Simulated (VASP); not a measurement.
Set up this calculation in VASP 6.6.1, as the native input.

```
Task                   : single point
Functional             : PBE
Potentials or basis    : VASP PAW PBE potentials, release 64 (Te, W_sv, Cl)
Cutoff                 : 520 eV
k mesh                 : 12 × 12 × 6
Occupations            : gaussian, width 0.1 eV
Spin                   : collinear spin
Starting moments       : [0.0, 0.0, -0.26, 2.2, 0.0, 0.0] μB
Dipole correction      : no
Further INCAR settings : ALGO = Normal; EDIFF = 1e-07; NBANDS = 36
```

The structure of Te3WCl2 lies in POSCAR:

```
Te3WCl2
1.0
    4.8524745595      0.0000000000      0.0000000000
   -2.4262372798      4.2023662398      0.0000000000
    0.0000000000      0.0000000000      8.7232132551
Te W Cl
3 1 2
Direct
    0.6666666667      0.3333333333      0.5000000000
    0.0000000000      0.0000000000      0.5000000000
    0.0000000000      0.0000000000      0.0000000000
    0.6666666667      0.3333333333      0.0000000000
    0.3333333333      0.6666666667      0.1899801373
    0.3333333333      0.6666666667      0.8100198627
```

The cell was generated, and may not be a known phase.

These files were run (other wordings do the same):

INCAR

```
PREC = Accurate
ENCUT = 520
EDIFF = 1E-7
ISMEAR = 0
SIGMA = 0.1
LREAL = F
LASPH = T
NELM = 150
ALGO = Normal
ISIF = 2
LWAVE = F
LCHARG = T
ISPIN = 2
MAGMOM = 0 0 -0.26 2.2 0 0
LORBIT = 11
LMAXMIX = 4
GGA = PE
LVHAR = T
NBANDS = 36
KPAR = 4
```

KPOINTS

```
Automatic mesh
0
Gamma
  12 12 6
```

Potentials or basis: VASP PAW PBE potentials, release 64 (Te, W_sv, Cl).

Run with:

```console
$ cat potpaw_PBE.64/Te/POTCAR potpaw_PBE.64/W_sv/POTCAR potpaw_PBE.64/Cl/POTCAR > POTCAR
$ mpirun -np 4 vasp_std > vasp.out
```

It gave:

| Item | Value |
| --- | --- |
| Pressure | -0.1 GPa |
| Largest force | 0.006 eV/Å |
| Net moment | 2.37 μB per cell |
| Site moments | Te +0.02, +0.00, -0.26; W +2.14; Cl -0.01 μB |
| Valence electrons inside the program's atomic spheres | Te 3.32, 3.34 (each value once); W 11.61; Cl 5.06 |

It took 3.7 min on 4 MPI ranks on Intel(R) Xeon(R) Platinum 8488C (Sapphire Rapids), with other jobs on the host, peak memory 0.87 GiB a rank.
